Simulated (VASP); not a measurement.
# Al4BSbP2 (I-42m) in VASP: a series of runs

The runs below take Al4BSbP2 through single point, with PBE.

Everything below comes from runs of VASP 6.6.1. Logs are shortened: lines on timing, memory, paths and dates and some standing lists are left out, and cuts for length are marked.

## (1) The cell of the first run

The structure is tetragonal, space group I-42m (No. 121). Conventional cell: a = 5.356 Å, b = 5.356 Å, c = 11.693 Å, α = 90.00°, β = 90.00°, γ = 90.00°. Al (site symmetry m) has 1 B at 2.15 Å and 2 P at 2.39 Å and 1 Sb at 2.72 Å within 2.8 Å. Within 2.8 Å of B (site symmetry -42m) lie 4 Al at 2.15 Å. Within 3.6 Å of Sb (site symmetry -42m) lie 4 Al at 2.72 Å. Within 3.2 Å of P (site symmetry -4) lie 4 Al at 2.39 Å.

The cell was generated, and may not be a known phase.

## (2) Single point, PBE

INCAR reads:

```
SYSTEM = Al4BSbP2
PREC = Accurate ; ENCUT = 500
EDIFF = 1E-6 ; ISMEAR = 0
SIGMA = 0.1 ; LREAL = .FALSE.
LASPH = .TRUE. ; NELM = 120
ALGO = Normal ; ISIF = 2
LWAVE = .FALSE. ; LCHARG = .FALSE.
GGA = PE ; NBANDS = 25
GGA_COMPAT = .FALSE.
```

KPOINTS reads:

```
Automatic mesh
0
G
  4 4 4
  0 0 0
```

POSCAR reads:

```
Al4BSbP2
1.0
   -2.6777595337      2.6777595337      5.8463856542
    2.6777595337     -2.6777595337      5.8463856542
    2.6777595337      2.6777595337     -5.8463856542
Al B Sb P
4 1 1 2
Direct
    0.1684333991      0.1684333991      0.5958789936
    0.8315666009      0.4274455945      0.0000000000
    0.5725544055      0.5725544055      0.4041210064
    0.4274455945      0.8315666009      0.0000000000
    0.5000000000      0.5000000000      0.0000000000
    0.0000000000      0.0000000000      0.0000000000
    0.7500000000      0.2500000000      0.5000000000
    0.2500000000      0.7500000000      0.5000000000
```

Potentials or basis: VASP PAW PBE potentials, release 64 (Al, B, Sb, P).

Command:

```
cat potpaw_PBE.64/Al/POTCAR potpaw_PBE.64/B/POTCAR potpaw_PBE.64/Sb/POTCAR potpaw_PBE.64/P/POTCAR > POTCAR
mpirun -np 1 vasp_std > vasp.out
```

OUTCAR:

```text
SYSTEM = Al4BSbP2
   PREC = Accurate
   ENCUT = 500
   EDIFF = 1E-6
   ISMEAR = 0
   LREAL = .FALSE.
   LASPH = .TRUE.
   NELM = 120
   ISIF = 2
   GGA = PE

 ion  position               nearest neighbor table
   1  0.168  0.168  0.596-   5 2.15   7 2.39   8 2.39   6 2.72   3 3.06
   2  0.832  0.427  0.000-   5 2.15   8 2.39   7 2.39   6 2.72   4 3.06
   3  0.573  0.573  0.404-   5 2.15   7 2.39   8 2.39   6 2.72   1 3.06
   4  0.427  0.832  0.000-   5 2.15   7 2.39   8 2.39   6 2.72   2 3.06
   5  0.500  0.500  0.000-   2 2.15   3 2.15   4 2.15   1 2.15
   6  0.000  0.000  0.000-   1 2.72   2 2.72   4 2.72   3 2.72
   7  0.750  0.250  0.500-   1 2.39   2 2.39   3 2.39   4 2.39
   8  0.250  0.750  0.500-   1 2.39   3 2.39   4 2.39   2 2.39

  LATTYP: Found a body centered tetragonal cell.
 ALAT       =     5.3555190674
 C/A-ratio  =     2.1833124224

  Lattice vectors:

 A1 = (  -2.6777595337,   2.6777595337,   5.8463856542)
 A2 = (   2.6777595337,  -2.6777595337,   5.8463856542)
 A3 = (   2.6777595337,   2.6777595337,  -5.8463856542)

Analysis of symmetry for initial positions (statically):
=====================================================================
 Subroutine PRICEL returns:
 Original cell was already a primitive cell.

 Routine SETGRP: Setting up the symmetry group for a
 body centered tetragonal supercell.

 Subroutine GETGRP returns: Found  8 space group operations
 (whereof  8 operations were pure point group operations)
 out of a pool of 16 trial point group operations.

The static configuration has the point symmetry D_2d.

Analysis of symmetry for dynamics (positions and initial velocities):
=====================================================================
 Subroutine PRICEL returns:
 Original cell was already a primitive cell.

 Routine SETGRP: Setting up the symmetry group for a
 body centered tetragonal supercell.

 Subroutine GETGRP returns: Found  8 space group operations
 (whereof  8 operations were pure point group operations)
 out of a pool of 16 trial point group operations.

The dynamic configuration has the point symmetry D_2d.

 Subroutine INISYM returns: Found  8 space group operations
 (whereof  8 operations are pure point group operations),
 and found     1 'primitive' translations

----------------------------------------------------------------------------------------

                                     Primitive cell

  volume of cell :     167.6836

  direct lattice vectors                    reciprocal lattice vectors
    -2.677759534  2.677759534  5.846385654     0.000000000  0.186723264  0.085522925
     2.677759534 -2.677759534  5.846385654     0.186723264  0.000000000  0.085522925
     2.677759534  2.677759534 -5.846385654     0.186723264  0.186723264  0.000000000

  length of vectors
     6.965702941  6.965702941  6.965702941     0.205377087  0.205377087  0.264066572

  position of ions in fractional coordinates (direct lattice)
     0.168433399  0.168433399  0.595878994
     0.831566601  0.427445594  0.000000000
     0.572554405  0.572554405  0.404121006
     0.427445594  0.831566601  0.000000000
     0.500000000  0.500000000  0.000000000
     0.000000000  0.000000000  0.000000000
     0.750000000  0.250000000  0.500000000
     0.250000000  0.750000000  0.500000000

  ion indices of the primitive-cell ions
   primitive index   ion index
                 1           1
                 2           2
                 3           3
                 4           4
                 5           5
                 6           6
                 7           7
                 8           8

----------------------------------------------------------------------------------------

 KPOINTS: Automatic mesh

Automatic generation of k-mesh.
 Grid dimensions read from file:
 generate k-points for:    4    4    4

 Generating k-lattice:

  Cartesian coordinates                     Fractional coordinates (reciprocal lattice)
     0.000000000  0.046680816  0.021380731     0.250000000  0.000000000  0.000000000
     0.046680816  0.000000000  0.021380731     0.000000000  0.250000000  0.000000000
     0.046680816  0.046680816  0.000000000     0.000000000  0.000000000  0.250000000

  Length of vectors
     0.051344272  0.051344272  0.066016643

  Shift w.r.t. Gamma in fractional coordinates (k-lattice)
     0.000000000  0.000000000  0.000000000

 Subroutine IBZKPT returns following result:
 ===========================================

 Found     13 irreducible k-points:

 Following reciprocal coordinates:
            Coordinates               Weight
  0.000000  0.000000  0.000000      1.000000
  0.250000 -0.000000  0.000000      8.000000
  0.500000 -0.000000  0.000000      4.000000
  0.250000  0.250000  0.000000      8.000000
  0.500000  0.250000  0.000000     16.000000
 -0.250000  0.250000  0.000000      4.000000
  0.500000  0.500000  0.000000      2.000000
  0.250000  0.250000  0.250000      2.000000
 -0.250000  0.250000  0.250000      4.000000
  0.500000  0.500000  0.250000      4.000000
 -0.250000  0.500000  0.250000      8.000000
 -0.250000 -0.250000  0.250000      2.000000
  0.500000  0.500000  0.500000      1.000000
   k-points           NKPTS =     13   k-points in BZ     NKDIM =     13   number of bands    NBANDS=     25
   number of dos      NEDOS =    301   number of ions     NIONS =      8
   total plane-waves  NPLWV = 157464
   dimension x,y,z NGX =    54 NGY =   54 NGZ =   54
   dimension x,y,z NGXF=   108 NGYF=  108 NGZF=  108
   ions per type =               4   1   1   2
   NGX,Y,Z   is equivalent  to a cutoff of  12.89, 12.89, 12.89 a.u.
   NGXF,Y,Z  is equivalent  to a cutoff of  25.78, 25.78, 25.78 a.u.
 SYSTEM =  Al4BSbP2
   PREC   = accura    normal or accurate (medium, high low for compatibility)
   ISTART =      0    job   : 0-new  1-cont  2-samecut
   ICHARG =      2    charge: 1-file 2-atom 10-const
   ISPIN  =      1    spin polarized calculation?
   LNONCOLLINEAR =      F non collinear calculations
   LSORBIT =      F    spin-orbit coupling
   LASPH  =      T    aspherical Exc in radial PAW
   ENCUT  =  500.0 eV  36.75 Ry    6.06 a.u.  12.70 12.70 12.70*2*pi/ulx,y,z
   NELM   =    120;   NELMIN=  2; NELMDL= -5     # of ELM steps
   EDIFF  = 0.1E-05   stopping-criterion for ELM
   LREAL  =      F    real-space projection
   EDIFFG = 0.1E-04   stopping-criterion for IOM
   NSW    =      0    number of steps for IOM
   IBRION =     -1    ionic relax: 0-MD 1-quasi-New 2-CG
   NFREE  =      0    steps in history (QN), initial steepest desc. (CG)
   ISIF   =      2    stress and relaxation
   ISYM   =      2    0-nonsym 1-usesym 2-fastsym
   POTIM  = 0.5000    time-step for ionic-motion
   TEBEG  =    0.0;   TEEND  =   0.0 temperature during run
   PSTRESS=    0.0 pullay stress
   NELECT =      30.0000    total number of electrons
   NUPDOWN=      -1.0000    fix difference up-down
   EMIN   =  10.00;   EMAX   =-10.00  energy-range for DOS
   EFERMI =   0.00;   METHOD = LEGACY
   ISMEAR =     0;   SIGMA  =   0.10  broadening in eV -4-tet -1-fermi 0-gaus
   EFERMI_NEDOS =   21; number of points for ismear=-14 and -15
   IALGO  =     38    algorithm
   IMIX   =      4    mixing-type and parameters
     AMIX     =   0.40;   BMIX     =  1.00
     AMIX_MAG =   1.60;   BMIX_MAG =  1.00
  volume/ion in A,a.u.               =      20.96       141.45
  Fermi-wavevector in a.u.,A,eV,Ry     =   0.922469  1.743213 11.577861  0.850949
  Thomas-Fermi vector in A             =   2.047999
   LORBIT       =      0    0 simple, 1 ext, 2 COOP (PROOUT), +10 PAW based schemes
   GGA     = PE    functional components
   LHFCALC =     F    Hartree Fock is set to
   AEXX    =    0.0000 exact exchange contribution
   IVDW    =     0    specifies the selected vdW correction
   LEPSILON=     F    determine dielectric tensor
   LRPA    =     F    only Hartree local field effects (RPA)
 non-spin polarized calculation
 Gauss-broadening in eV      SIGMA  =   0.10
  energy-cutoff  :      500.00
  volume of cell :      167.68
 maximum number of plane-waves:      4285
 NGX is ok and might be reduce to    54

 number of electron      30.0000000 magnetization

 Free energy of the ion-electron system (eV)
  ---------------------------------------------------
  ext. energy  EPLUGINS =         0.00000000
  ---------------------------------------------------
  free energy    TOTEN  =       -37.31049892 eV

  energy without entropy =      -37.27352356  energy(sigma->0) =      -37.29201124

 E-fermi :   4.8095     XC(G=0):  -9.2045

 val. band max:        4.7423760936   @ k =   0.5000   0.2500   0.0000
 cond. band min:       4.8216971986   @ k =  -0.2500   0.5000   0.2500
 fundamental gap:      0.0793211050
 Fermi energy:         4.8095137224

 k-point     1 :       0.0000    0.0000    0.0000
  band No.  band energies     occupation
      1      -6.6010      2.00000
      2      -4.6104      2.00000
      3      -3.9244      2.00000
      4      -1.8204      2.00000
      5      -0.9664      2.00000
      6      -0.0323      2.00000
[... 17 lines left out ...]
     24       9.8081      0.00000
     25      10.1396      0.00000

 k-point     2 :       0.2500   -0.0000    0.0000
  band No.  band energies     occupation
      1      -6.3342      2.00000
      2      -4.9098      2.00000
      3      -4.0260      2.00000
      4      -2.3275      2.00000
      5      -0.5548      2.00000
      6       0.0070      2.00000
[... 17 lines left out ...]
     24       9.6145      0.00000
     25      10.2493      0.00000
[... 278 lines left out ...]
     24       9.3600      0.00000
     25      10.3539      0.00000

 k-point    13 :       0.5000    0.5000    0.5000
  band No.  band energies     occupation
      1      -6.2548      2.00000
      2      -4.8531      2.00000
      3      -4.6337      2.00000
      4      -2.1108      2.00000
      5      -0.3290      2.00000
      6      -0.3290      2.00000
[... 17 lines left out ...]
     24       9.1814      0.00000
     25      11.6856      0.00000

------------------------ aborting loop because EDIFF is reached ----------------------------------------

  FORCE on cell =-STRESS in cart. coord.  units (eV):
  Direction    XX          YY          ZZ          XY          YZ          ZX
  --------------------------------------------------------------------------------------
  -------------------------------------------------------------------------------------
  Total       -0.1322871     -0.1322871     -0.0793754      0.0000000      0.0000000      0.0000000
  in kB       -1.2639720     -1.2639720     -0.7584136      0.0000000      0.0000000      0.0000000
  external PRESSURE =      -1.0954525 kB  Pullay stress =       0.0000000 kB

 VOLUME and BASIS-vectors are now :
 -----------------------------------------------------------------------------
  energy-cutoff  :      500.00
  volume of cell :      167.68
      direct lattice vectors                 reciprocal lattice vectors
    -2.677759534  2.677759534  5.846385654     0.000000000  0.186723264  0.085522925
     2.677759534 -2.677759534  5.846385654     0.186723264  0.000000000  0.085522925
     2.677759534  2.677759534 -5.846385654     0.186723264  0.186723264  0.000000000

 POSITION                                       TOTAL-FORCE (eV/Angst)
 -----------------------------------------------------------------------------------
      1.59562      1.59562     -1.51429        -0.001362     -0.001362      0.010307
     -1.08214      1.08214      7.36067        -0.001362      0.001362     -0.010307
      1.08214      1.08214      4.33210         0.001362      0.001362      0.010307
      1.08214     -1.08214      7.36067         0.001362     -0.001362     -0.010307
      0.00000      0.00000      5.84639        -0.000000      0.000000      0.000000
      0.00000      0.00000      0.00000        -0.000000     -0.000000     -0.000000
     -0.00000      2.67776      2.92319        -0.000000      0.000000      0.000000
      2.67776     -0.00000      2.92319        -0.000000     -0.000000      0.000000
 -----------------------------------------------------------------------------------
    total drift:                               -0.000000     -0.000000     -0.000000

  FREE ENERGIE OF THE ION-ELECTRON SYSTEM (eV)
  ---------------------------------------------------
  free  energy   TOTEN  =       -37.3104989158 eV

  energy  without entropy=      -37.2735235606  energy(sigma->0) =      -37.29201124
```

It took 2.2 min on 1 thread of Intel Xeon 8481C, shared host; peak memory 0.42 GiB.

Results:

- Free energy: -37.3105 eV
- Pressure: -0.1 GPa
- Largest force: 0.010 eV/Å
- Band gap on the k mesh: zero (bands 15 and 16 overlap by 1.39 eV)

Forces on the atoms (eV/Å):
```
Al  -0.001 -0.001  0.010
Al  -0.001  0.001 -0.010
Al   0.001  0.001  0.010
Al   0.001 -0.001 -0.010
B    0.000  0.000  0.000
Sb   0.000  0.000  0.000
P    0.000  0.000  0.000
P    0.000  0.000  0.000
```

Caveat: spin-orbit coupling is left out, which moves the levels of the heavy elements.

## (3) Single point, PBE

INCAR reads:

```
SYSTEM = Al4BSbP2
ALGO     = Normal         ! electronic algorithm
EDIFF    = 1E-6           ! SCF threshold, eV
ENCUT    = 500            ! plane-wave cutoff, eV
GGA      = PE             ! functional
GGA_COMPAT= .False.      
ISIF     = 2              ! what is computed and relaxed
ISMEAR   = 0              ! smearing method
LASPH    = .True.         ! aspherical terms in the spheres
LCHARG   = .True.         ! write CHGCAR
LELF     = .True.         ! ELF
LREAL    = .False.        ! projectors in reciprocal space
LVHAR    = .True.       
LWAVE    = .False.        ! write WAVECAR
NBANDS   = 25             ! bands
NELM     = 120            ! most SCF steps
PREC     = Accurate       ! precision mode
SIGMA    = 0.2            ! smearing width, eV
```

KPOINTS reads:

```
k-points
0
Gamma
  4 4 4
  0 0 0
```

POSCAR reads:

```
Al4BSbP2
1.0
   -2.6796905425      2.6796905425      5.8473892155
    2.6796905425     -2.6796905425      5.8473892155
    2.6796905425      2.6796905425     -5.8473892155
Al B Sb P
4 1 1 2
Direct
    0.0714699985      0.0714699985      0.4023107882
    0.6691592104      0.6691592104      0.5976892118
    0.3308407896      0.9285300015      0.0000000000
    0.9285300015      0.3308407896      0.0000000000
    0.0000000000      0.0000000000      0.0000000000
    0.5000000000      0.5000000000      0.0000000000
    0.2500000000      0.7500000000      0.5000000000
    0.7500000000      0.2500000000      0.5000000000
```

Potentials or basis: VASP PAW PBE potentials, release 64 (Al, B, Sb, P).

Command:

```
cat potpaw_PBE.64/Al/POTCAR potpaw_PBE.64/B/POTCAR potpaw_PBE.64/Sb/POTCAR potpaw_PBE.64/P/POTCAR > POTCAR
mpirun -np 1 vasp_std > vasp.out
```

Wall time 2.1 min (1 thread of Intel Xeon 8481C, shared host); peak memory 0.43 GiB.

It converged, with:

| Property | Result |
| --- | --- |
| Free energy | -37.3521 eV |
| Pressure | -0.3 GPa |
| Largest force | 0.062 eV/Å |
| Band gap on the k mesh | zero (bands 15 and 16 overlap by 1.38 eV) |

Forces on the atoms (eV/Å):
```
Al   0.043  0.043  0.010
Al  -0.043 -0.043  0.010
Al  -0.043  0.043 -0.010
Al   0.043 -0.043 -0.010
B    0.000  0.000  0.000
Sb   0.000  0.000  0.000
P    0.000  0.000  0.000
P    0.000  0.000  0.000
```

Stress tensor (GPa, compression positive):
```
-0.31  0.00  0.00
 0.00 -0.31  0.00
 0.00  0.00 -0.14
```

Levels at points of the mesh, in eV from the Fermi level:
```
           k point  band 13  band 14  band 15  band 16  band 17  band 18
(0.00, 0.00, 0.00)    -1.72     0.02     0.87     0.87     1.30     2.61
(0.50, 0.00, 0.00)    -1.66    -1.16    -0.74    -0.45     3.00     3.62
(0.50, 0.50, 0.00)    -0.89    -0.73     0.78     0.90     2.46     2.55
(0.50, 0.50, 0.50)    -1.46    -1.46     0.12     0.12     0.76     1.73
```

Caveat: spin-orbit coupling is left out, which moves the levels of the heavy elements.

The gap in the log of VASP goes by the Fermi energy; the results here count the filled bands.